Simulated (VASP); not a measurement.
KI:

```
K I
1.0
     6.08842    0.00000    0.00000
    -3.04421    5.27272    0.00000
     0.00000    0.00000    7.12847
K I
2 2
Cartesian
  0.0000 3.5151 1.7821
  3.0442 1.7576 5.3463
  3.0442 1.7576 1.7821
  0.0000 3.5151 5.3463
```

```yaml
Program: VASP 6.6.1
Task: relaxation of cell and atoms
Functional: PBEsol
Potentials_or_basis: VASP PAW PBE potentials, release 64 (K_sv, I)
Cutoff: 600 eV
k_mesh: 6 × 6 × 4
Occupations: fermi-dirac, width 0.02 eV
Spin: no spin polarisation
```

At the start: pressure -0.5 GPa; volume 57.21 Å³/atom.

Where does the relaxation end?

Over 15 steps the energy falls by 5.3 meV/atom and the volume is 54.01 Å³/atom (-5.6 %); space group P6_3/mmc (No. 194, to 0.1 Å) before and after.

Step by step:
| step | energy change (eV) | largest force (eV/Å) | pressure (GPa) | volume (Å³) |
| --- | --- | --- | --- | --- |
| 1 | 0.0000 | 0.0000 | -0.48 | 228.84 |
| 2 | -0.0141 | 0.0000 | -0.29 | 223.23 |
| 3 | -0.0213 | 0.0000 | -0.03 | 216.60 |
| 4 | -0.0213 | 0.0000 | 0.00 | 215.83 |
| 5 | -0.0213 | 0.0000 | 0.02 | 216.09 |
| 6 | -0.0213 | 0.0000 | 0.01 | 216.34 |
| 7 | -0.0213 | 0.0000 | -0.02 | 216.45 |
| 8 | -0.0213 | 0.0000 | -0.03 | 216.45 |
| 9 | -0.0213 | 0.0000 | -0.03 | 216.45 |
| 10 | -0.0213 | 0.0000 | -0.04 | 216.35 |
| 11 | -0.0213 | 0.0000 | -0.01 | 216.06 |
| 12 | -0.0213 | 0.0000 | 0.01 | 215.47 |
| 13 | -0.0214 | 0.0000 | 0.04 | 215.74 |
| 14 | -0.0214 | 0.0000 | 0.02 | 215.97 |
| 15 | -0.0213 | 0.0000 | 0.00 | 216.02 |

Final structure:
```
CELL_PARAMETERS angstrom
5.98630 0.00000 0.00000
-2.99315 5.18429 0.00000
0.00000 0.00000 6.96068
ATOMIC_POSITIONS crystal
K 0.33333 0.66667 0.25000
K 0.66667 0.33333 0.75000
I 0.66667 0.33333 0.25000
I 0.33333 0.66667 0.75000
```

Caveat: the PAW data sets were made with another functional, which shifts forces and pressure a little.

Timing: the PBEsol cell relaxation behind this (4 atoms in its input) took 15 min of wall time on one MPI rank of AMD EPYC 7R43 (Zen 3). The command was `mpirun -np 1 vasp_std > vasp.out`. The host was shared with other jobs.
